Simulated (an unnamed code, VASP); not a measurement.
# BIr3Br in VASP and in the unnamed code

```
B Ir Br
1.0
     4.38127    0.00000    0.00000
     0.00000    4.38127    0.00000
     0.00000    0.00000    4.38127
B Ir Br
1 3 1
Direct
  0.50000 0.50000 0.50000
  0.00000 0.50000 0.50000
  0.50000 0.00000 0.50000
  0.50000 0.50000 0.00000
  0.00000 0.00000 0.00000
```

Alike in both runs: task relaxation of cell and atoms; functional PBEsol; k mesh 4 × 4 × 4; occupations gaussian, width 0.1175 eV; no spin polarisation; Hubbard terms Ir d U = 4.0 eV.

|  | VASP | unnamed code |
| --- | --- | --- |
| version | VASP 6.6.1 | unnamed code |
| potentials or method | VASP PAW PBE potentials, release 64 (B, Ir_sv_GW, Br), cutoff 560 eV | PAW plane waves |
| valence electrons in the cell | 61 | 61 |

|  | VASP | unnamed code | unnamed code less VASP |
| --- | --- | --- | --- |
| gap on the k mesh at the Fermi level, each at its own relaxed structure (eV) | none | none | - |
| relaxed volume (Å³/atom) | 14.15 | 14.27 | +0.125 |
| relaxed length of the cell vector where the two differ most in proportion (Å) | 4.136 | 4.148 | +0.0121 |

VASP's potentials were made for PBE, not for PBEsol. The programs project onto different local orbitals, so the same U acts differently, and such runs can settle in different states. A gap of «none» marks a metal or a gap that the smearing closes. The unnamed code's warnings: filled band counts differ across k points.

Neither program's run includes spin-orbit coupling. Noted on VASP's run: the volume moved by over 15 %.
